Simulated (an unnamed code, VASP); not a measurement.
## One calculation of BP, two programs

File INCAR:

```
SYSTEM = BP
PREC = Accurate
ENCUT = 450
EDIFF = 1E-7
ISMEAR = 0
SIGMA = 0.02
LREAL = .False.
LASPH = .True.
NELM = 120
ALGO = Normal
ISIF = 2
LWAVE = .False.
LCHARG = .False.
LDIPOL = .True.
IDIPOL = 3
DIPOL = 0.5 0.5 0.500
GGA = PE
IVDW = 12
IBRION = 2
NSW = 60
EDIFFG = -0.01
GGA_COMPAT = .False.
NELMIN = 4
NELMDL = -8
```

Contents of KPOINTS:

```
Automatic mesh
0
Gamma
  12 12 1
  0 0 0
```

POSCAR

```
BP
1.0
    3.1417035729      0.0000000000      0.0000000000
   -1.5708517865      2.7763215360      0.0000000000
    0.0000000000      0.0000000000     28.0000000000
B P
1 1
Direct
    0.3333333333      0.6666666667      0.5000000000
    0.6666666667      0.3333333333      0.5000000000
```

Input for the unnamed code:

```yaml
crystal:
  lattice:
    - [3.1417035729, 0.0, 0.0]
    - [-1.5708517865, 2.776321536, 0.0]
    - [0.0, 0.0, 28.0]
  atoms:
    - { symbol: B, position: [0.3333333333, 0.6666666667, 0.5] }
    - { symbol: P, position: [0.6666666667, 0.3333333333, 0.5] }
  periodic: [true, true, false]
basis:
  ecutwfc: 420
kpoints:
  mp_grid: { grid: [12, 12, 1] }
  band_path:
    path:
      - [0, 0, 0]
      - [0.5, 0, 0]
      - [0.3333333333333, 0.3333333333333, 0]
      - [0, 0, 0]
    npoints: 8
hamiltonian:
  xc: pbe
  dispersion: d3bj
scf:
  occupations: { method: gaussian, width: 0.02 }
output:
  forces: true
  stress: true
  eigenvalues: true
  write_density: true
  write_potential: true
  elf: true
  volumetric_format: npy
relax:
  adjacent_minimum: "off"
  f_tol: 0.01
  max_steps: 40
```

Change from the starting cell: strain along x -0.020, atoms relaxed.

Alike in both runs: task relaxation of the atoms; functional PBE; dispersion D3(BJ); k mesh 12 × 12 × 1; occupations gaussian, width 0.02 eV; no spin polarisation.

|  | VASP | unnamed code |
| --- | --- | --- |
| version | VASP 6.6.1 | unnamed code |
| potentials or method | VASP PAW PBE potentials, release 64 (B, P) | scalar-relativistic, plane waves, PAW |
| plane-wave cutoff (eV) | 450 | 420 |
| valence electrons in the cell | 8 | 8 |

|  | VASP | unnamed code | unnamed code less VASP |
| --- | --- | --- | --- |
| gap on the k mesh at the Fermi level, each at its own relaxed structure (eV) | 0.87 | 0.86 | -0.012 |

The unnamed code's warnings: stress scf threshold loose.

Cost of the runs:

|  | unnamed code | VASP |
| --- | --- | --- |
| wall time | 33 s | not given |
| run on | 1 thread | 1 core |
| processor | Intel Xeon Platinum 8488C (Sapphire Rapids) | Intel Xeon Platinum 8375C (Ice Lake) |
| launch command | `dft run input.yaml --threads 1 --pin off --max-ram 2560MiB --backend cpu --events-out ev --progress --plain --runs-dir out` | `mpirun -np 1 vasp_std > vasp.out` |

Each time is that of a single run on a shared host, so it is rough. The unnamed code's time covers its whole relaxation, of 4 steps. The unnamed code was a development build.
